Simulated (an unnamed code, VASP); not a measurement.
# BaZn15O16 in VASP and in the unnamed code

```
Ba Zn O
1.0
     6.49862    0.00000    0.00000
    -3.24931    5.62797    0.00000
     0.00000    0.00000   10.41142
Ba Zn O
1 15 16
Cartesian
  0.0000 1.8760 2.8661
  0.0000 1.8760 7.6692
  -1.5840 4.7135 2.5134
  -1.6820 4.6569 7.8279
  3.2493 1.8290 2.5134
  3.2493 1.9422 7.8279
  1.5840 4.7135 2.5134
  1.6820 4.6569 7.8279
  1.6298 0.9350 -0.1627
  1.7114 0.8879 5.3607
  0.0000 3.7579 -0.1627
  0.0000 3.8522 5.3607
  4.8689 0.9350 -0.1627
  4.7872 0.8879 5.3607
  3.2493 3.7520 0.0643
  3.2493 3.7520 5.0891
  1.7953 0.8395 1.7655
  1.6883 0.9012 7.2998
  0.0000 3.9490 1.7655
  0.0000 3.8255 7.2998
  4.7033 0.8395 1.7655
  4.8103 0.9012 7.2998
  3.2493 3.7520 2.0595
  3.2493 3.7520 7.0602
  0.0000 1.8760 5.3151
  0.0000 1.8760 9.6927
  -1.5965 4.7062 4.5259
  -1.6764 4.6601 9.7659
  3.2493 1.8435 4.5259
  3.2493 1.9358 9.7659
  1.5965 4.7062 4.5259
  1.6764 4.6601 9.7659
```

Alike in both runs: functional PBE; k mesh 3 × 3 × 2; occupations fermi-dirac, width 0.01 eV; no spin polarisation.

The unnamed code relaxed the structure, and its values are those at the end. VASP's run is a single point on that final structure, the one shown.

|  | VASP | unnamed code |
| --- | --- | --- |
| version | VASP 6.6.1 | unnamed code |
| potentials or method | VASP PAW PBE potentials, release 64 (Ba_sv, Zn, O) | plane-wave PAW, scalar-relativistic |
| plane-wave cutoff (eV) | 520 | 420 |
| valence electrons in the cell | 286 | 286 |

```csv
,VASP,unnamed code,unnamed code less VASP
gap on the k mesh at the Fermi level (eV),0.90,0.92,+0.023
pressure (GPa),12.9,11.5,-1.49
rms of the force components (eV/Å),0.057,0.010,-0.0471
```

The unnamed code's warnings: stress scf threshold loose.

Neither program's run includes spin-orbit coupling.

How long it took:

|  | VASP | unnamed code |
| --- | --- | --- |
| wall time | not given | 281 s |
| run on | 1 core | 1 thread |
| processor | Intel Xeon 8481C | Arm Neoverse V2 |
| launch command | `mpirun -np 1 vasp_std > vasp.out` | `dft run input.yaml --threads 1 --pin off --max-ram 3072MiB --backend cpu --events-out ev --progress --plain --runs-dir out` |

Each run was timed once on a shared host, so it is rough. The unnamed code's time covers its whole relaxation, of 8 steps. The unnamed code was a development build.
